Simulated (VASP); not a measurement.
PbO:

```
Pb O
1.0
     3.97440    0.00000    0.00000
     0.00000    3.97440    0.00000
     0.00000    0.00000    5.02200
Pb O
2 2
Direct
  0.00000 0.50000 0.23510
  0.50000 0.00000 0.76490
  0.00000 0.00000 0.00000
  0.50000 0.50000 0.00000
```

Base run:

- Program: VASP 6.6.1
- Functional: PBE
- Potentials or basis: VASP PAW PBE potentials, release 64 (Pb_d, O)
- Cutoff: 520 eV
- k mesh: 7 × 7 × 6
- Occupations: fermi-dirac, width 0.03 eV
- Spin: no spin polarisation

Its results: band gap on the k mesh 1.51 eV (least direct gap 2.32 eV); pressure 4.9 GPa; largest force 0.496 eV/Å.

Question: After a change of settings the same cell gave: band gap on the k mesh 1.51 eV (least direct gap 2.32 eV); pressure 3.0 GPa; largest force 0.511 eV/Å. Which change was it?
A. further incar settings from ALGO = Normal; EDIFF = 1e-07; NBANDS = 28 to ALGO = Normal; EDIFF = 1e-08; NBANDS = 28
B. functional from PBE to r2SCAN; further incar settings from ALGO = Normal; EDIFF = 1e-07; NBANDS = 28 to ALGO = Normal; EDIFF = 1e-08; NBANDS = 28
C. further incar settings from ALGO = Normal; EDIFF = 1e-07; NBANDS = 28 to ALGO = Normal; EDIFF = 1e-06; NBANDS = 28; dispersion from none to D3(BJ)

Answer: C.

Caveats: the cell stands under pressure; spin-orbit coupling is left out, which moves the levels of the heavy elements.

Run times: 4 timed runs behind this (inputs of 4 atoms) needed 81 s to 5 min of wall time each, on one MPI rank of AMD EPYC 7R13 (Zen 3). Among them: PBE+D3(BJ) single point, 81 s; PBE single point, 83 s. Launch command: `mpirun -np 1 vasp_std > vasp.out`. This isn't a like-for-like benchmark. The hosts were shared, so the times are rough.
